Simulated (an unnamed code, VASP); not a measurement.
## Two plane-wave programs on Ir

```
Ir
1.0
     2.64132    0.00000    0.00000
    -1.32066    2.28745    0.00000
     0.00000    0.00000    4.81927
Ir
2
Direct
  0.66667 0.33333 0.75000
  0.33333 0.66667 0.25000
```

Change from the starting cell: strain -0.040 along x and y, +0.080 along z, atoms carried along.

Alike in both runs: task single point; functional r2SCAN; k mesh 18 × 18 × 12; occupations gaussian, width 0.15 eV; no spin polarisation.

|  | VASP | unnamed code |
| --- | --- | --- |
| version | VASP 6.6.1 | unnamed code |
| potentials or method | VASP PAW PBE potentials, release 64 (Ir) | scalar-relativistic, plane waves, PAW |
| plane-wave cutoff (eV) | 520 | 500 |
| valence electrons in the cell | 18 | 34 |

VASP gave:

- gap on the k mesh at the Fermi level (eV): none
- pressure (GPa): 1.1
- traceless stress, the component that is largest in VASP (GPa): -28.55

**Question.** What did the unnamed code give for the same quantities?

**Answer.** gap on the k mesh at the Fermi level (eV): none; pressure (GPa): -1.3; traceless stress, the component that is largest in VASP (GPa): -28.13.

VASP's potentials were made for PBE, not for r2SCAN. A gap of «none» marks a metal or a gap that the smearing closes. VASP's potentials hold 18 valence electrons a cell and the unnamed code's 34, so a difference there can come from the potentials and not from the codes.

Spin-orbit coupling is off throughout.

Cost of the runs:

- unnamed code: 44 s of wall time on 1 thread of an Arm Neoverse N1, started by `dft run input.yaml --threads 1 --pin off --max-ram 2560MiB --backend cpu --events-out ev --progress --plain --runs-dir out`.

Each run was timed once on a host shared with other jobs, which can slow it. A run may also have computed things that aren't shown. The unnamed code was a development build.
